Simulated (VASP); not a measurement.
Here is a VASP 6.6.1 calculation.

Contents of INCAR:

```
PREC     = Accurate       # precision mode
ENCUT    = 600            # plane-wave cutoff, eV
EDIFF    = 1E-6           # SCF threshold, eV
ISMEAR   = 0              # smearing method
SIGMA    = 0.02           # smearing width, eV
LREAL    = F              # projectors in reciprocal space
LASPH    = T              # aspherical terms in the spheres
NELM     = 60             # most SCF steps
ALGO     = Normal         # electronic algorithm
ISIF     = 3              # what is computed and relaxed
LWAVE    = F              # write WAVECAR
LCHARG   = F              # write CHGCAR
GGA      = PE             # functional
IBRION   = 2              # ionic algorithm
NSW      = 100            # ionic steps
EDIFFG   = -0.01          # ionic threshold
KPAR     = 4
```

Contents of KPOINTS:

```
regular mesh
0
Gamma
  6 6 4
```

File POSCAR:

```
SnS4
1.0
    5.1668844205      0.0000000000      0.0000000000
    0.0826268264      5.2841725199      0.0000000000
    0.4919667771      0.4034225564     11.6796854124
Sn S
2 8
Direct
    0.6630278869      0.2321053690      0.3051091941
    0.3609397266      0.2344692862      0.8092955448
    0.3949463923      0.0757466357      0.0209053827
    0.5758841927      0.0731105565      0.5155257276
    0.0556791890      0.6308163520      0.9186001329
    0.9419759283      0.6189112943      0.4177094672
    0.4202021473      0.7006497510      0.9833353831
    0.5633529729      0.6967507247      0.4810505499
    0.9909904259      0.8606400785      0.2731400431
    0.0330011384      0.8767999519      0.7753285743
```

Potentials or basis: VASP PAW PBE potentials, release 64 (Sn_d, S).

Command:

```console
$ cat potpaw_PBE.64/Sn_d/POTCAR potpaw_PBE.64/S/POTCAR > POTCAR
$ mpirun -np 4 vasp_std > vasp.out
```

Task: What does it give for the space group after relaxing (to 0.1 Å)?

Result: P1 (No. 1).

Task: Estimate the relaxed cell.

Result: a = 5.179 Å, b = 5.306 Å, c = 11.738 Å, α = 89.26°, β = 87.77°, γ = 88.87°.

Forces in eV/Å, atoms in the order of the input:
```
Sn   0.005  0.001  0.004
Sn  -0.003 -0.003  0.003
S   -0.003 -0.004 -0.003
S    0.001 -0.001  0.000
S    0.003  0.001 -0.004
S   -0.005 -0.002 -0.003
S   -0.002  0.003  0.002
S    0.007  0.001 -0.001
S   -0.004  0.002  0.000
S    0.001  0.003  0.003
```

Cost: the PBE cell relaxation behind this (10 atoms in its input) took 42 min of wall time on 4 MPI ranks of AMD EPYC 9R45 (Zen 5). The host was shared with other jobs.
